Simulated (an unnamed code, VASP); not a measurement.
AlPH2 in VASP and in the unnamed code

```
Al P H
1.0
     3.90644    0.00000    0.00000
    -1.95322    3.38308    0.00000
     0.00000    0.00000   32.00000
Al P H
1 1 2
Direct
  0.33333 0.66667 0.51219
  0.66667 0.33333 0.48745
  0.33333 0.66667 0.56175
  0.66667 0.33333 0.44299
```

Alike in both runs: functional PBE; dispersion D3(BJ); k mesh 9 × 9 × 1; occupations gaussian, width 0.02 eV; no spin polarisation.

The unnamed code relaxed the structure, and its values are those at the end. VASP's run is a single point on that final structure, the one shown.

```csv
,VASP,unnamed code
version,VASP 6.6.1,unnamed code
potentials or method,"VASP PAW PBE potentials, release 64 (Al, P, H), cutoff 400 eV","scalar-relativistic, plane waves, PAW"
valence electrons in the cell,10,10
```

VASP gave:

```
gap on the k mesh at the Fermi level (eV) : 3.19
least direct gap on the mesh (eV)         : 3.19
rms of the force components (eV/Å)        : 0.009
```

Problem. What did the unnamed code give for the same quantities?

Solution. gap on the k mesh at the Fermi level (eV): 3.20; least direct gap on the mesh (eV): 3.20; rms of the force components (eV/Å): 0.001.

Time and hardware:

- unnamed code: 14 s of wall time on 1 thread of an Arm Neoverse V2, started by `dft run input.yaml --threads 1 --pin off --max-ram 3072MiB --backend cpu --events-out ev --progress --plain --runs-dir out`.

Each run was timed once on a host shared with other jobs, which can slow it. The unnamed code's time covers its whole relaxation, of 2 steps. The unnamed code was a development build. These times show the scale of the cost.
